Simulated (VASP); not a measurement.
Crystal: TiTe2.

```
CELL_PARAMETERS angstrom
3.79083 0.00000 0.00000
-1.89542 3.28296 0.00000
0.00000 0.00000 6.55416
ATOMIC_POSITIONS crystal
Ti 0.00000 0.00000 0.00000
Te 0.33333 0.66667 0.25782
Te 0.66667 0.33333 0.74218
```

Base run:

```yaml
Program: VASP 6.6.1
Functional: PBE
Potentials_or_basis: VASP PAW PBE potentials, release 64 (Ti_sv, Te)
Cutoff: 500 eV
k_mesh: 6 × 6 × 4
Occupations: gaussian, width 0.05 eV
Spin: no spin polarisation
```

Its results: band gap on the k mesh zero (bands 12 and 13 overlap by 0.62 eV); pressure 0.7 GPa; largest force 0.128 eV/Å.

Question: The run is repeated on the same cell with these changes: occupations from gaussian, width 0.05 eV to fermi-dirac, width 0.02 eV; dispersion from none to D4. What comes out?

Answer: Band gap on the k mesh zero (bands 12 and 13 overlap by 0.62 eV); pressure -1.5 GPa; largest force 0.117 eV/Å.

Caveats: spin-orbit coupling is left out, which moves the levels of the heavy elements; this functional lacks dispersion, which binds layers or chains, so the pressure and a relaxed spacing across them are unreliable (at least some runs).

Wall times with 3 atoms in the input: PBE single point, 29 s; PBE+D4 single point, 34 s. They ran on one MPI rank of Intel Xeon 8481C. Launch command: `mpirun -np 1 vasp_std > vasp.out`. The times give a sense of scale, and aren't a controlled comparison. The hosts were shared with other jobs.
